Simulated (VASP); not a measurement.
Input of a VASP 6.6.1 run:

The input INCAR:

```
  ALGO = Fast
  EDIFF = 1E-6
  ENCUT = 520
  GGA = PE
  ISIF = 2
  ISMEAR = 0
  ISPIN = 2
  LASPH = T
  LCHARG = F
  LMAXMIX = 6
  LORBIT = 11
  LREAL = F
  LWAVE = F
  MAGMOM = 2 -2 0 0
  NBANDS = 31
  NELM = 150
  PREC = Accurate
  SIGMA = 0.05
```

File KPOINTS:

```
k-points
0
Gamma
  10 10 5
```

File POSCAR:

```
PaS
1.0
    3.3977868116      0.0000000000      3.3977868116
    0.0000000000      3.3977868116      3.3977868116
    0.0000000000      0.0000000000      6.7955736232
Pa S
2 2
Direct
    0.0000000000      0.0000000000      0.0000000000
    0.0000000000      0.0000000000      0.5000000000
    0.5000000000      0.5000000000      0.7500000000
    0.5000000000      0.5000000000      0.2500000000
```

Potentials or basis: VASP PAW PBE potentials, release 64 (Pa, S).

The run is started by

```console
$ cat potpaw_PBE.64/Pa/POTCAR potpaw_PBE.64/S/POTCAR > POTCAR
$ mpirun -np 1 vasp_std > vasp.out
```

(1) Predict the band gap on the k mesh.

(2) Estimate the pressure.

(3) What does it give for the net moment?

Results:

(1) zero (filled and empty bands overlap).

(2) -0.1 GPa.

(3) 0.00 μB per cell.

Caveat: spin-orbit coupling is left out, which moves the levels of the heavy elements.

The PBE single point behind this (4 atoms in its input) took 7.6 min of wall time on one MPI rank of Intel Xeon Platinum 8259CL (Skylake/Cascade Lake). The host was shared with other jobs.
